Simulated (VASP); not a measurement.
Write the native input for VASP 6.6.1 that does the following.

- Task: single point
- Functional: r2SCAN
- Potentials or basis: VASP PAW PBE potentials, release 64 (W_sv)
- Cutoff: 520 eV
- k mesh: 15 × 15 × 15
- Occupations: fermi-dirac, width 0.1 eV
- Spin: no spin polarisation
- Dipole correction: no
- Further INCAR settings: ALGO = Normal; EDIFF = 1e-06; NBANDS = 21

The system is W.

```xyz
2
Lattice="0.0000 2.8958 2.8958 2.8958 0.0000 2.8958 2.8958 2.8958 0.0000" Properties=species:S:1:pos:R:3 pbc="T T T"
W     0.7240    0.7240    0.7240
W     5.0677    5.0677    5.0677
```

This isn't the form of W at room conditions, which is bcc.

One way to write it, as run:

POSCAR

```
W
1.0
    0.0000000000      2.8958100925      2.8958100925
    2.8958100925      0.0000000000      2.8958100925
    2.8958100925      2.8958100925      0.0000000000
W
2
Direct
    0.1250000000      0.1250000000      0.1250000000
    0.8750000000      0.8750000000      0.8750000000
```

INCAR.step1

```
PREC = Accurate ; ENCUT = 520
ISMEAR = -1 ; SIGMA = 0.1
LREAL = False ; LASPH = True
NELM = 80 ; NBANDS = 21
GGA = PE ; ALGO = Normal
EDIFF = 1E-4 ; LWAVE = True
LCHARG = False
```

INCAR.step2

```
PREC = Accurate ; ENCUT = 520
EDIFF = 1E-6 ; ISMEAR = -1
SIGMA = 0.1 ; LREAL = False
LASPH = True ; NELM = 80
ALGO = Normal ; ISIF = 2
LWAVE = False ; LCHARG = False
METAGGA = R2SCAN ; LMIXTAU = True
NBANDS = 21 ; ISTART = 1
```

KPOINTS

```
regular mesh
0
Gamma
  15 15 15
```

Potentials or basis: VASP PAW PBE potentials, release 64 (W_sv).

The run is started by

```console
$ cat potpaw_PBE.64/W_sv/POTCAR > POTCAR
$ cp INCAR.step1 INCAR
$ mpirun -np 1 vasp_std > vasp.out
$ cp INCAR.step2 INCAR
$ mpirun -np 1 vasp_std > vasp.out
```

Results of the run:

The pressure is 0.8 GPa and the band gap on the k mesh is zero (bands 14 and 15 overlap by 0.96 eV).

Caveat: the PAW data sets were made with another functional, which shifts forces and pressure a little; spin-orbit coupling is left out, which moves the levels of the heavy elements.

Run time: 2.8 min on 1 thread of Intel(R) Xeon(R) 6975P-C (Granite Rapids) (shared host), peak memory 0.23 GiB.
